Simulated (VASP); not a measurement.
## Fe: single point with PBE

System: Fe, a slab with vacuum.

```xyz
3
Lattice="2.8314 0.0000 0.0000 0.0000 2.8314 0.0000 0.0000 0.0000 18.8314" Properties=species:S:1:pos:R:3 pbc="T T T"
Fe    0.0000    0.0000    8.0000
Fe    1.4157    1.4157    9.4157
Fe    0.0000    0.0000   10.8314
```

```
Program                : VASP 6.6.1
Task                   : single point
Functional             : PBE
Potentials or basis    : VASP PAW PBE potentials, release 64 (Fe)
Cutoff                 : 520 eV
k mesh                 : 14 × 14 × 1
Occupations            : fermi-dirac, width 0.1 eV
Spin                   : collinear spin, ferromagnetic start
Starting moments       : [2.5, 2.5, 2.5] μB
Dipole correction      : yes
Further INCAR settings : ALGO = Normal; EDIFF = 1e-06; NBANDS = 23
```

The largest force is 0.059 eV/Å, the net moment is 8.38 μB per cell and the site moments are Fe +2.92, +2.30 (each value once) μB. The valence electrons inside the program's atomic spheres are Fe 6.93, 7.27 (each value once).

Forces on the atoms (eV/Å):
```
Fe   0.000  0.000  0.059
Fe   0.000  0.000  0.000
Fe   0.000  0.000 -0.059
```

Levels at points of the mesh, in eV from the Fermi level:
Spin up:
| k point | band 14 | band 15 | band 16 | band 17 | band 18 | band 19 |
| --- | --- | --- | --- | --- | --- | --- |
| (0.00, 0.00, 0.00) | -1.72 | -0.89 | -0.89 | -0.59 | 0.17 | 2.73 |
| (0.50, 0.00, 0.00) | -0.63 | -0.36 | -0.08 | 0.25 | 0.41 | 2.65 |
| (0.50, 0.50, 0.00) | -1.03 | -0.93 | 1.99 | 1.99 | 6.17 | 6.17 |
Spin down:
```
           k point  band 5  band 6  band 7  band 8  band 9  band 10  band 11  band 12
(0.00, 0.00, 0.00)   -0.85   -0.24   -0.24    0.14    0.21     0.26     0.41     0.41
(0.50, 0.00, 0.00)   -0.89   -0.86   -0.60   -0.27    0.36     0.70     0.88     0.97
(0.50, 0.50, 0.00)   -1.46   -1.37   -1.37    0.97    0.97     1.29     1.33     1.76
```

Run time: 3.2 min on 1 thread of Intel(R) Xeon(R) 6975P-C (Granite Rapids), on a shared host, peak memory 0.41 GiB.
